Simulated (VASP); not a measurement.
Here is a VASP 6.6.1 calculation.

The input POSCAR:

```
InAs
1.0
    0.0264213391      3.0496448402      3.0232235012
    3.0496448402      0.0264213391      3.0232235012
    3.0760661793      3.0760661793      0.0000000000
In As
1 1
Direct
    0.0014757864      0.0014757864     -0.0014757864
    0.2485242136      0.2485242136      0.2514757864
```

INCAR.step1

```
SYSTEM = InAs
PREC = Accurate
ENCUT = 550
ISMEAR = 0
SIGMA = 0.01
LREAL = .FALSE.
LASPH = .TRUE.
NELM = 200
MAGMOM = 0 0 0 0 0 0
LSORBIT = .TRUE.
GGA_COMPAT = .FALSE.
NBANDS = 30
GGA = PE
ALGO = Normal
EDIFF = 1E-5
LWAVE = .TRUE.
LCHARG = .FALSE.
```

Contents of INCAR.step2:

```
SYSTEM = InAs
PREC = Accurate
ENCUT = 550
EDIFF = 1E-6
ISMEAR = 0
SIGMA = 0.01
LREAL = .FALSE.
LASPH = .TRUE.
NELM = 200
ALGO = Normal
ISIF = 2
LWAVE = .FALSE.
LCHARG = .FALSE.
MAGMOM = 0 0 0 0 0 0
LORBIT = 11
LSORBIT = .TRUE.
GGA_COMPAT = .FALSE.
LORBMOM = .TRUE.
METAGGA = R2SCAN
LMIXTAU = .TRUE.
NBANDS = 30
ISTART = 1
```

Contents of KPOINTS:

```
regular mesh
0
G
  8 8 8
  0 0 0
```

Potentials or basis: VASP PAW PBE potentials, release 64 (In_d, As).

Launch:

```sh
$ cat potpaw_PBE.64/In_d/POTCAR potpaw_PBE.64/As/POTCAR > POTCAR
$ cp INCAR.step1 INCAR
$ mpirun -np 1 vasp_ncl > vasp.out
$ cp INCAR.step2 INCAR
$ mpirun -np 1 vasp_ncl > vasp.out
```

Problem. Estimate the pressure.

Solution. 0.8 GPa.

Problem. What does it give for the net moment?

Solution. 0.00 μB per cell.

Moments on the atoms (μB; x, y, z):
```
In  0.00 0.00 0.00
As  0.00 0.00 0.00
```

Caveat: the PAW data sets were made with another functional, which shifts forces and pressure a little.

The r2SCAN single point with spin-orbit coupling behind this (2 atoms in its input) took 86 min of wall time on one MPI rank of Intel Xeon 8259CL. The host was shared with other jobs.
